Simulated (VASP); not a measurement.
Set up this calculation in VASP 6.6.1, as the native input.

```
Task                   : single point
Functional             : PBE
Potentials or basis    : VASP PAW PBE potentials, release 64 (Zr_sv, Sc_sv, O)
Cutoff                 : 600 eV
k mesh                 : 4 × 4 × 4
Occupations            : gaussian, width 0.1 eV
Spin                   : no spin polarisation
Dipole correction      : no
Further INCAR settings : ALGO = Normal; EDIFF = 1e-06; NBANDS = 42
```

The structure of Zr4ScO lies in POSCAR:

```
Zr4ScO
1.0
    0.0000000000      3.7955084300      3.7955084300
    3.7955084300      0.0000000000      3.7955084300
    3.7955084300      3.7955084300      0.0000000000
Zr Sc O
4 1 1
Direct
    0.5897314200      0.5897314200      0.5897314200
    0.5897314200      0.5897314200      0.2308057300
    0.5897314200      0.2308057300      0.5897314200
    0.2308057300      0.5897314200      0.5897314200
    0.2500000000      0.2500000000      0.2500000000
    0.7500000000      0.7500000000      0.7500000000
```

The cell was generated, and may not be a known phase.

One way to write it, as run:

INCAR

```
SYSTEM = Zr4ScO
PREC = Accurate ; ENCUT = 600
EDIFF = 1E-6 ; ISMEAR = 0
SIGMA = 0.1 ; LREAL = .False.
LASPH = .True. ; NELM = 120
ALGO = Normal ; ISIF = 2
LWAVE = .False. ; LCHARG = .False.
GGA = PE ; NBANDS = 42
GGA_COMPAT = .False.
```

KPOINTS

```
regular mesh
0
Gamma
  4 4 4
  0 0 0
```

Potentials or basis: VASP PAW PBE potentials, release 64 (Zr_sv, Sc_sv, O).

Run with:

```console
$ cat potpaw_PBE.64/Zr_sv/POTCAR potpaw_PBE.64/Sc_sv/POTCAR potpaw_PBE.64/O/POTCAR > POTCAR
$ mpirun -np 1 vasp_std > vasp.out
```

It gave:

| Property | Result |
| --- | --- |
| Pressure | 120.1 GPa |
| Largest force | 45.933 eV/Å |
| Band gap on the k mesh | zero (an odd number of electrons rules out a gap without spin polarisation) |

Caveat: atoms lie so close that the PAW spheres overlap strongly, which falsifies energies and pressures; the cell stands under pressure; forces of over 1 eV/Å act on the atoms, so gaps and moduli don't describe the material at rest.

Run time: 2 min on 1 thread of Intel(R) Xeon(R) Platinum 8259CL CPU @ 2.50GHz (Skylake/Cascade Lake), on a shared host, peak memory 0.33 GiB.
